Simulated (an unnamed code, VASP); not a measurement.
Two plane-wave programs on ZnO

```
CELL_PARAMETERS angstrom
3.24940 0.00000 0.00000
-1.62470 2.81406 0.00000
0.00000 0.00000 5.20380
ATOMIC_POSITIONS crystal
Zn 0.33333 0.66667 0.00000
Zn 0.66667 0.33333 0.50000
O 0.33333 0.66667 0.38210
O 0.66667 0.33333 0.88210
```

Alike in both runs: task single point; functional PBE; k mesh 12 × 12 × 8; occupations gaussian, width 0.05 eV; no spin polarisation.

|  | VASP | unnamed code |
| --- | --- | --- |
| version | VASP 6.6.1 | unnamed code |
| potentials or method | VASP PAW PBE potentials, release 64 (Zn, O) | scalar-relativistic, plane waves, PAW |
| plane-wave cutoff (eV) | 600 | 420 |
| valence electrons in the cell | 36 | 36 |

|  | VASP | unnamed code | unnamed code less VASP |
| --- | --- | --- | --- |
| gap on the k mesh at the Fermi level (eV) | 0.79 | 0.80 | +0.014 |
| least direct gap on the mesh (eV) | 0.79 | 0.80 | +0.014 |
| pressure (GPa) | 5.9 | 4.9 | -0.91 |
| traceless stress, the component that is largest in VASP (GPa) | 0.17 | 0.21 | +0.033 |
| rms of the force components (eV/Å) | 0.019 | 0.018 | -0.0006 |

Atom by atom the forces differ by 0.001 eV/Å (rms over components).

Cost of the runs:

- unnamed code: 4.3 s of wall time on 4 threads of an Intel Xeon Platinum 8488C (Sapphire Rapids), started by `dft run input.yaml --threads 4 --pin off --max-ram 9216MiB --backend cpu --events-out ev --progress --plain --runs-dir out`.

Each run was timed once on a host shared with other jobs, which can slow it. A time includes anything else that the run computed. The unnamed code was a development build.
